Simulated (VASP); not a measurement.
# SiO2 (P4_2/mnm) in VASP: further runs, part 2 of 3

VASP 6.6.1. The steps go on from the part before.

**3. Single point, PBE**

This run uses another cell than the first one, of 8.05 Å³/atom.

INCAR

```
SYSTEM = SiO2
PREC = Accurate
ENCUT = 520
EDIFF = 1E-6
ISMEAR = -1
SIGMA = 0.02
LREAL = .False.
LASPH = .True.
NELM = 80
ALGO = Normal
ISIF = 2
LWAVE = .False.
LCHARG = .True.
GGA = PE
LELF = .True.
LVHAR = .True.
NBANDS = 25
```

KPOINTS

```
regular mesh
0
Gamma
  6 6 8
  0 0 0
```

POSCAR

```
SiO2
1.0
    4.2365487980      0.0000000000      0.0000000000
    0.0000000000      4.2365487980      0.0000000000
    0.0000000000      0.0000000000      2.6903537129
Si O
2 4
Direct
    0.5000000000      0.5000000000      0.5000000000
    0.0000000000      0.0000000000      0.0000000000
    0.1929995018      0.8070004982      0.5000000000
    0.8070004982      0.1929995018      0.5000000000
    0.3070004982      0.3070004982      0.0000000000
    0.6929995018      0.6929995018      0.0000000000
```

Potentials or basis: VASP PAW PBE potentials, release 64 (Si, O).

On the command line:

```
cat potpaw_PBE.64/Si/POTCAR potpaw_PBE.64/O/POTCAR > POTCAR
mpirun -np 1 vasp_std > vasp.out
```

OUTCAR:

```text
SYSTEM = SiO2
   PREC = Accurate
   ENCUT = 520
   EDIFF = 1E-6
   ISMEAR = -1
   LREAL = .False.
   LASPH = .True.
   NELM = 80
   ISIF = 2
   GGA = PE

 ion  position               nearest neighbor table
   1  0.500  0.500  0.500-   5 1.77   6 1.77   5 1.77   6 1.77   3 1.84   4 1.84
   2  0.000  0.000  0.000-   3 1.77   4 1.77   3 1.77   4 1.77   5 1.84   6 1.84
   3  0.193  0.807  0.500-   2 1.77   2 1.77   1 1.84
   4  0.807  0.193  0.500-   2 1.77   2 1.77   1 1.84
   5  0.307  0.307  0.000-   1 1.77   1 1.77   2 1.84
   6  0.693  0.693  0.000-   1 1.77   1 1.77   2 1.84

  LATTYP: Found a simple tetragonal cell.
 ALAT       =     4.2365487980
 C/A-ratio  =     0.6350342794

  Lattice vectors:

 A1 = (   4.2365487980,   0.0000000000,   0.0000000000)
 A2 = (   0.0000000000,   4.2365487980,   0.0000000000)
 A3 = (   0.0000000000,   0.0000000000,   2.6903537129)

Analysis of symmetry for initial positions (statically):
=====================================================================
 Subroutine PRICEL returns:
 Original cell was already a primitive cell.

 Routine SETGRP: Setting up the symmetry group for a
 simple tetragonal supercell.

 Subroutine GETGRP returns: Found 16 space group operations
 (whereof  8 operations were pure point group operations)
 out of a pool of 16 trial point group operations.

The static configuration has the point symmetry D_2h.
 The point group associated with its full space group is D_4h.

Analysis of symmetry for dynamics (positions and initial velocities):
=====================================================================
 Subroutine PRICEL returns:
 Original cell was already a primitive cell.

 Routine SETGRP: Setting up the symmetry group for a
 simple tetragonal supercell.

 Subroutine GETGRP returns: Found 16 space group operations
 (whereof  8 operations were pure point group operations)
 out of a pool of 16 trial point group operations.

[... 131 lines left out ...]
  Fermi-wavevector in a.u.,A,eV,Ry     =   1.427294  2.697195 27.717370  2.037169
  Thomas-Fermi vector in A             =   2.547479
   LORBIT       =      0    0 simple, 1 ext, 2 COOP (PROOUT), +10 PAW based schemes
   GGA     = PE    functional components
   LHFCALC =     F    Hartree Fock is set to
   AEXX    =    0.0000 exact exchange contribution
   IVDW    =     0    specifies the selected vdW correction
   LEPSILON=     F    determine dielectric tensor
   LRPA    =     F    only Hartree local field effects (RPA)
 non-spin polarized calculation
  energy-cutoff  :      520.00
  volume of cell :       48.29
 maximum number of plane-waves:      1336
 NGX is ok and might be reduce to    32

 number of electron      31.9999992 magnetization

 Free energy of the ion-electron system (eV)
  ---------------------------------------------------
  ext. energy  EPLUGINS =         0.00000000
  ---------------------------------------------------
  free energy    TOTEN  =       -46.31685471 eV

  energy without entropy =      -46.31685471  energy(sigma->0) =      -46.31685471

 E-fermi :   8.1545     XC(G=0): -12.0789

 val. band max:        7.7286676120   @ k =   0.0000   0.0000   0.0000
 cond. band min:      12.7519517430   @ k =   0.0000   0.0000   0.0000
 fundamental gap:      5.0232841310
 Fermi energy:         8.1544526511

 k-point     1 :       0.0000    0.0000    0.0000
  band No.  band energies     occupation
      1     -14.4808      2.00000
      2     -11.0211      2.00000
      3     -11.0211      2.00000
      4     -10.8653      2.00000
      5      -2.8750      2.00000
      6       1.4968      2.00000
[... 661 lines left out ...]
     24      20.4982      0.00000
     25      21.2740      0.00000

 [... further k-points ...]

------------------------ aborting loop because EDIFF is reached ----------------------------------------

  FORCE on cell =-STRESS in cart. coord.  units (eV):
  Direction    XX          YY          ZZ          XY          YZ          ZX
  --------------------------------------------------------------------------------------
  -------------------------------------------------------------------------------------
  Total       -0.0360868     -0.0360868      0.1660618     -0.0000000      0.0000000      0.0000000
  in kB       -1.1973598     -1.1973598      5.5099358     -0.0000000      0.0000000      0.0000000
  external PRESSURE =       1.0384054 kB  Pullay stress =       0.0000000 kB

 VOLUME and BASIS-vectors are now :
 -----------------------------------------------------------------------------
  energy-cutoff  :      520.00
  volume of cell :       48.29
      direct lattice vectors                 reciprocal lattice vectors
     4.236548798  0.000000000  0.000000000     0.236041185  0.000000000  0.000000000
     0.000000000  4.236548798  0.000000000     0.000000000  0.236041185  0.000000000
     0.000000000  0.000000000  2.690353713     0.000000000  0.000000000  0.371698337

 POSITION                                       TOTAL-FORCE (eV/Angst)
 -----------------------------------------------------------------------------------
      2.11827      2.11827      1.34518        -0.000000     -0.000000      0.000000
      0.00000      0.00000      0.00000        -0.000000     -0.000000      0.000000
      0.81765      3.41890      1.34518         0.013587     -0.013587     -0.000000
      3.41890      0.81765      1.34518        -0.013587      0.013587      0.000000
      1.30062      1.30062      0.00000        -0.013587     -0.013587     -0.000000
      2.93593      2.93593      0.00000         0.013587      0.013587      0.000000
 -----------------------------------------------------------------------------------
    total drift:                                0.000000      0.000000     -0.000000

  FREE ENERGIE OF THE ION-ELECTRON SYSTEM (eV)
  ---------------------------------------------------
  free  energy   TOTEN  =       -46.3168547050 eV

  energy  without entropy=      -46.3168547050  energy(sigma->0) =      -46.31685471
```

stdout:

```text
POSCAR found type information on POSCAR SiO
 POSCAR found :  2 types and       6 ions
 scaLAPACK will be used
 LDA part: xc-table for (Slater+PW92), standard interpolation
 POSCAR, INCAR and KPOINTS ok, starting setup
 FFT: planning ... GRIDC
 FFT: planning ... GRID_SOFT
 FFT: planning ... GRID
 WAVECAR not read
 entering main loop
```

Run time: 15 s. Hardware: 1 thread of Intel Xeon 6975P-C (Granite Rapids), shared host; peak memory 0.18 GiB.

Results:

```
Free energy            : -46.3169 eV
Pressure               : 0.1 GPa
Largest force          : 0.019 eV/Å
Band gap on the k mesh : 5.02 eV
```

Forces in eV/Å, atoms in the order of the input:
```
Si   0.000  0.000  0.000
Si   0.000  0.000  0.000
O    0.014 -0.014  0.000
O   -0.014  0.014  0.000
O   -0.014 -0.014  0.000
O    0.014  0.014  0.000
```

Levels at points of the mesh, in eV from the valence-band top:
| k point | band 12 | band 13 | band 14 | band 15 | band 16 | band 17 | band 18 | band 19 | band 20 | band 21 |
| --- | --- | --- | --- | --- | --- | --- | --- | --- | --- | --- |
| (0.00, 0.00, 0.00) | -3.02 | -2.50 | -0.85 | -0.85 | 0.00 | 5.02 | 6.61 | 8.29 | 8.29 | 11.08 |
| (0.50, 0.00, 0.00) | -3.69 | -2.61 | -2.61 | -1.04 | -1.04 | 7.30 | 7.30 | 8.88 | 8.88 | 10.76 |
| (0.50, 0.50, 0.00) | -3.14 | -2.53 | -2.53 | -2.17 | -2.17 | 7.01 | 7.01 | 9.78 | 9.78 | 12.66 |
| (0.00, 0.00, 0.50) | -4.46 | -2.87 | -2.87 | -2.56 | -2.56 | 8.63 | 8.63 | 12.19 | 12.19 | 12.33 |
| (0.50, 0.00, 0.50) | -3.80 | -2.21 | -2.21 | -1.66 | -1.66 | 8.43 | 8.43 | 9.43 | 9.43 | 12.11 |
| (0.50, 0.50, 0.50) | -4.34 | -1.73 | -1.73 | -1.47 | -1.47 | 6.81 | 6.81 | 10.68 | 10.68 | 11.59 |

**4. Single point, PBE**

This run uses another cell than the first one, of 7.79 Å³/atom.

INCAR

```
SYSTEM = SiO2
PREC = Accurate
ENCUT = 520
EDIFF = 1E-7
ISMEAR = -1
SIGMA = 0.02
LREAL = .False.
LASPH = .True.
NELM = 100
ALGO = Normal
ISIF = 2
LWAVE = .False.
LCHARG = .False.
GGA = PE
NBANDS = 25
```

KPOINTS

```
regular mesh
0
Gamma
  6 6 10
  0 0 0
```

POSCAR

```
SiO2
1.0
    4.1851909281      0.0000000000      0.0000000000
    0.0000000000      4.1851909281      0.0000000000
    0.0000000000      0.0000000000      2.6688388331
Si O
2 4
Direct
    0.5000000000      0.5000000000      0.5000000000
    0.0000000000      0.0000000000      0.0000000000
    0.1938988860      0.8061011140      0.5000000000
    0.8061011140      0.1938988860      0.5000000000
    0.3061011140      0.3061011140      0.0000000000
    0.6938988860      0.6938988860      0.0000000000
```

Potentials or basis: VASP PAW PBE potentials, release 64 (Si, O).

On the command line:

```
cat potpaw_PBE.64/Si/POTCAR potpaw_PBE.64/O/POTCAR > POTCAR
mpirun -np 1 vasp_std > vasp.out
```

OUTCAR:

```text
SYSTEM = SiO2
   PREC = Accurate
   ENCUT = 520
   EDIFF = 1E-7
   ISMEAR = -1
   LREAL = .False.
   LASPH = .True.
   NELM = 100
   ISIF = 2
   GGA = PE

 ion  position               nearest neighbor table
   1  0.500  0.500  0.500-   5 1.76   6 1.76   5 1.76   6 1.76   3 1.81   4 1.81
   2  0.000  0.000  0.000-   3 1.76   4 1.76   3 1.76   4 1.76   5 1.81   6 1.81
   3  0.194  0.806  0.500-   2 1.76   2 1.76   1 1.81
   4  0.806  0.194  0.500-   2 1.76   2 1.76   1 1.81
   5  0.306  0.306  0.000-   1 1.76   1 1.76   2 1.81
   6  0.694  0.694  0.000-   1 1.76   1 1.76   2 1.81

  LATTYP: Found a simple tetragonal cell.
 ALAT       =     4.1851909281
 C/A-ratio  =     0.6376862798

  Lattice vectors:

 A1 = (   4.1851909281,   0.0000000000,   0.0000000000)
 A2 = (   0.0000000000,   4.1851909281,   0.0000000000)
 A3 = (   0.0000000000,   0.0000000000,   2.6688388331)

Analysis of symmetry for initial positions (statically):
=====================================================================
 Subroutine PRICEL returns:
 Original cell was already a primitive cell.

 Routine SETGRP: Setting up the symmetry group for a
[... 182 lines left out ...]
 fundamental gap:      5.5422265255
 Fermi energy:         8.6069950654

 k-point     1 :       0.0000    0.0000    0.0000
  band No.  band energies     occupation
      1     -14.3560      2.00000
      2     -10.7415      2.00000
      3     -10.7415      2.00000
      4     -10.5158      2.00000
      5      -2.6703      2.00000
      6       1.7665      2.00000
[... 661 lines left out ...]
     24      20.8044      0.00000
     25      22.3079      0.00000

 [... further k-points ...]

------------------------ aborting loop because EDIFF is reached ----------------------------------------

  FORCE on cell =-STRESS in cart. coord.  units (eV):
  Direction    XX          YY          ZZ          XY          YZ          ZX
  --------------------------------------------------------------------------------------
  -------------------------------------------------------------------------------------
  Total        2.6639741      2.6639741      3.2109340     -0.0000000      0.0000000      0.0000000
  in kB       91.3035537     91.3035537    110.0497506     -0.0000000      0.0000000      0.0000000
  external PRESSURE =      97.5522860 kB  Pullay stress =       0.0000000 kB

 VOLUME and BASIS-vectors are now :
 -----------------------------------------------------------------------------
  energy-cutoff  :      520.00
  volume of cell :       46.75
      direct lattice vectors                 reciprocal lattice vectors
     4.185190928  0.000000000  0.000000000     0.238937725  0.000000000  0.000000000
     0.000000000  4.185190928  0.000000000     0.000000000  0.238937725  0.000000000
     0.000000000  0.000000000  2.668838833     0.000000000  0.000000000  0.374694788

 POSITION                                       TOTAL-FORCE (eV/Angst)
 -----------------------------------------------------------------------------------
      2.09260      2.09260      1.33442        -0.000000      0.000000      0.000000
      0.00000      0.00000      0.00000        -0.000000      0.000000      0.000000
      0.81150      3.37369      1.33442         0.070986     -0.070986      0.000000
      3.37369      0.81150      1.33442        -0.070986      0.070986      0.000000
      1.28109      1.28109      0.00000        -0.070986     -0.070986     -0.000000
      2.90410      2.90410      0.00000         0.070986      0.070986      0.000000
 -----------------------------------------------------------------------------------
    total drift:                                0.000000     -0.000000     -0.000000

  FREE ENERGIE OF THE ION-ELECTRON SYSTEM (eV)
  ---------------------------------------------------
  free  energy   TOTEN  =       -46.2698735829 eV

  energy  without entropy=      -46.2698735829  energy(sigma->0) =      -46.26987358
```

OSZICAR:

```text
N       E                     dE             d eps       ncg     rms          rms(c)
DAV:   1     0.138124070555E+03    0.13812E+03   -0.17744E+04  3016   0.124E+03
DAV:   2    -0.437786477343E+02   -0.18190E+03   -0.17428E+03  3834   0.279E+02
DAV:   3    -0.508607648705E+02   -0.70821E+01   -0.70490E+01  3978   0.524E+01
DAV:   4    -0.509062463017E+02   -0.45481E-01   -0.45467E-01  3514   0.489E+00
DAV:   5    -0.509065956443E+02   -0.34934E-03   -0.34928E-03  4050   0.411E-01    0.175E+01
DAV:   6    -0.462076434787E+02    0.46990E+01   -0.13204E+01  3824   0.244E+01    0.806E+00
DAV:   7    -0.462489244643E+02   -0.41281E-01   -0.77555E-01  3793   0.512E+00    0.293E+00
DAV:   8    -0.462630640523E+02   -0.14140E-01   -0.25876E-02  3724   0.139E+00    0.109E+00
DAV:   9    -0.462696853369E+02   -0.66213E-02   -0.96352E-03  3839   0.831E-01    0.264E-01
DAV:  10    -0.462698888969E+02   -0.20356E-03   -0.44036E-04  3733   0.151E-01    0.427E-02
DAV:  11    -0.462698725364E+02    0.16360E-04   -0.74632E-05  3949   0.626E-02    0.781E-03
DAV:  12    -0.462698734758E+02   -0.93932E-06   -0.49741E-06  3629   0.160E-02    0.328E-03
DAV:  13    -0.462698735969E+02   -0.12114E-06   -0.55669E-07  3924   0.533E-03    0.376E-03
DAV:  14    -0.462698735829E+02    0.13994E-07   -0.13278E-08  2387   0.810E-04
   1 F= -.46269874E+02 E0= -.46269874E+02  d E =-.191656E-11
```

stdout:

```text
POSCAR found type information on POSCAR SiO
 POSCAR found :  2 types and       6 ions
 scaLAPACK will be used
 LDA part: xc-table for (Slater+PW92), standard interpolation
 POSCAR, INCAR and KPOINTS ok, starting setup
 FFT: planning ... GRIDC
 FFT: planning ... GRID_SOFT
 FFT: planning ... GRID
 WAVECAR not read
 entering main loop
```

Wall time 19 s (1 thread of Intel Xeon 6975P-C (Granite Rapids), shared host); peak memory 0.18 GiB.

What came out:

```
Free energy            : -46.2699 eV
Pressure               : 9.8 GPa
Largest force          : 0.100 eV/Å
Band gap on the k mesh : 5.54 eV
```

Forces in eV/Å, atoms in the order of the input:
```
Si   0.000  0.000  0.000
Si   0.000  0.000  0.000
O    0.071 -0.071  0.000
O   -0.071  0.071  0.000
O   -0.071 -0.071  0.000
O    0.071  0.071  0.000
```

Caveat: the cell stands under pressure. A k mesh can miss the band edges.

**5. Single point, r2SCAN**

This run uses another cell than the first one, of 7.79 Å³/atom.

POSCAR is that of step 4.

INCAR.step1

```
  ALGO = Normal
  EDIFF = 1E-4
  ENCUT = 520
  GGA = PE
  ISMEAR = -1
  LASPH = T
  LCHARG = F
  LREAL = F
  LWAVE = T
  NBANDS = 25
  NELM = 60
  PREC = Accurate
  SIGMA = 0.02
```

INCAR.step2

```
  ALGO = Normal
  EDIFF = 1E-6
  ENCUT = 520
  ISIF = 2
  ISMEAR = -1
  ISTART = 1
  LASPH = T
  LCHARG = F
  LMIXTAU = T
  LREAL = F
  LWAVE = F
  METAGGA = R2SCAN
  NBANDS = 25
  NELM = 60
  PREC = Accurate
  SIGMA = 0.02
```

KPOINTS

```
k-points
0
Gamma
  6 6 8
```

On the command line:

```
cat potpaw_PBE.64/Si/POTCAR potpaw_PBE.64/O/POTCAR > POTCAR
cp INCAR.step1 INCAR
mpirun -np 1 vasp_std > vasp.out
cp INCAR.step2 INCAR
mpirun -np 1 vasp_std > vasp.out
```

Wall time 50 s (1 thread of Intel Xeon 6975P-C (Granite Rapids), shared host); peak memory 0.18 GiB.

The run converged. Its results:

- Free energy: -58.7856 eV
- Pressure: 0.4 GPa
- Largest force: 0.021 eV/Å
- Band gap on the k mesh: 6.51 eV

Forces in eV/Å, atoms in the order of the input:
```
Si   0.000  0.000  0.000
Si   0.000  0.000  0.000
O    0.015 -0.015  0.000
O   -0.015  0.015  0.000
O   -0.015 -0.015  0.000
O    0.015  0.015  0.000
```

Stress tensor (GPa, compression positive):
```
0.09 0.00 0.00
0.00 0.09 0.00
0.00 0.00 0.99
```

Levels at points of the mesh, in eV from the valence-band top:
| k point | band 13 | band 14 | band 15 | band 16 | band 17 | band 18 | band 19 | band 20 |
| --- | --- | --- | --- | --- | --- | --- | --- | --- |
| (0.00, 0.00, 0.00) | -2.52 | -0.88 | -0.88 | 0.00 | 6.51 | 7.64 | 9.47 | 9.47 |
| (0.50, 0.00, 0.00) | -2.72 | -2.72 | -1.08 | -1.08 | 8.70 | 8.70 | 10.05 | 10.05 |
| (0.50, 0.50, 0.00) | -2.68 | -2.68 | -2.32 | -2.32 | 8.39 | 8.39 | 11.05 | 11.05 |
| (0.00, 0.00, 0.50) | -3.10 | -3.10 | -2.71 | -2.71 | 10.14 | 10.14 | 13.74 | 13.74 |
| (0.50, 0.00, 0.50) | -2.31 | -2.31 | -1.80 | -1.80 | 9.81 | 9.81 | 10.88 | 10.88 |
| (0.50, 0.50, 0.50) | -1.78 | -1.78 | -1.60 | -1.60 | 8.15 | 8.15 | 12.00 | 12.00 |

Caveat: the PAW data sets were made with another functional, which shifts forces and pressure a little. A k mesh can miss the band edges.

(Part 2 of 3 ends here.)
